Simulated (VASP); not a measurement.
Here is a VASP 6.6.1 calculation.

Contents of INCAR:

```
SYSTEM = ZrB2
PREC = Accurate ; ENCUT = 500
EDIFF = 1E-6 ; ISMEAR = -1
SIGMA = 0.1 ; LREAL = .FALSE.
LASPH = .TRUE. ; NELM = 120
ALGO = Normal ; ISIF = 2
LWAVE = .FALSE. ; LCHARG = .FALSE.
GGA = CA ; NBANDS = 16
GGA_COMPAT = .FALSE.
```

The input KPOINTS:

```
Automatic mesh
0
G
  10 10 8
  0 0 0
```

Contents of POSCAR:

```
ZrB2
1.0
    3.1700000000      0.0000000000      0.0000000000
   -1.5850000000      2.7453005300      0.0000000000
    0.0000000000      0.0000000000      3.5330000000
Zr B
1 2
Direct
    0.0000000000      0.0000000000      0.0000000000
    0.3333333333      0.6666666667      0.5000000000
    0.6666666667      0.3333333333      0.5000000000
```

Potentials or basis: VASP PAW LDA potentials, release 64 (Zr_sv, B).

The run is started by

```console
$ cat potpaw_LDA.64/Zr_sv/POTCAR potpaw_LDA.64/B/POTCAR > POTCAR
$ mpirun -np 1 vasp_std > vasp.out
```

**Question.** Estimate the pressure.

**Answer.** -8.3 GPa.

**Question.** What does it give for the band gap on the k mesh?

**Answer.** Zero (bands 9 and 10 overlap by 0.80 eV).

Stress tensor (GPa, compression positive):
```
-8.53  0.00  0.00
 0.00 -8.53  0.00
 0.00  0.00 -7.79
```

Caveat: the cell stands under tension.

The LDA single point behind this (3 atoms in its input) took 18 s of wall time on one MPI rank of Intel Xeon 8481C. The host was shared with other jobs.
